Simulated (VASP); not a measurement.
A run of VASP 6.6.1 is set up as follows.

Contents of INCAR:

```
SYSTEM = PbS
PREC     = Accurate       ! precision mode
ENCUT    = 520            ! plane-wave cutoff, eV
EDIFF    = 1E-6           ! SCF threshold, eV
ISMEAR   = -1             ! smearing method
SIGMA    = 0.01           ! smearing width, eV
LREAL    = .False.        ! projectors in reciprocal space
LASPH    = .True.         ! aspherical terms in the spheres
NELM     = 100            ! most SCF steps
ALGO     = Normal         ! electronic algorithm
ISIF     = 2              ! what is computed and relaxed
LWAVE    = .False.        ! write WAVECAR
LCHARG   = .True.         ! write CHGCAR
GGA      = PS             ! functional
LELF     = .True.         ! ELF
LVHAR    = .True.       
NBANDS   = 28             ! bands
```

Contents of KPOINTS:

```
regular mesh
0
Gamma
  7 7 3
  0 0 0
```

File POSCAR:

```
PbS
1.0
    2.9699050000     -2.9290000000      0.0000000000
    2.9699050000      2.9290000000      0.0000000000
   -1.0908505000      0.0000000000     11.7092900000
Pb S
2 2
Direct
    0.7756000000      0.7756000000      0.6363800000
    0.2244000000      0.2244000000      0.3636200000
    0.2684000000      0.2684000000      0.5986000000
    0.7316000000      0.7316000000      0.4014000000
```

Potentials or basis: VASP PAW PBE potentials, release 64 (Pb_d, S).

Launch:

```bash
$ cat potpaw_PBE.64/Pb_d/POTCAR potpaw_PBE.64/S/POTCAR > POTCAR
$ mpirun -np 1 vasp_std > vasp.out
```

Problem. Predict the band gap on the k mesh.

Solution. 1.37 eV.

Problem. Predict the largest force.

Solution. 0.770 eV/Å.

Forces on the atoms (eV/Å):
```
Pb  -0.001  0.000 -0.770
Pb   0.001  0.000  0.770
S   -0.005  0.000 -0.185
S    0.005  0.000  0.185
```

Caveat: the cell differs from its parent crystal (equal xx and yy strain of +1 %); there is no dipole correction, which matters where the two faces differ; the PAW data sets were made with another functional, which shifts forces and pressure a little; spin-orbit coupling is left out, which moves the levels of the heavy elements.

Cost: the PBEsol single point behind this (4 atoms in its input) took 2.1 min of wall time on one MPI rank of AMD EPYC 9R45 (Zen 5). The host was shared with other jobs.
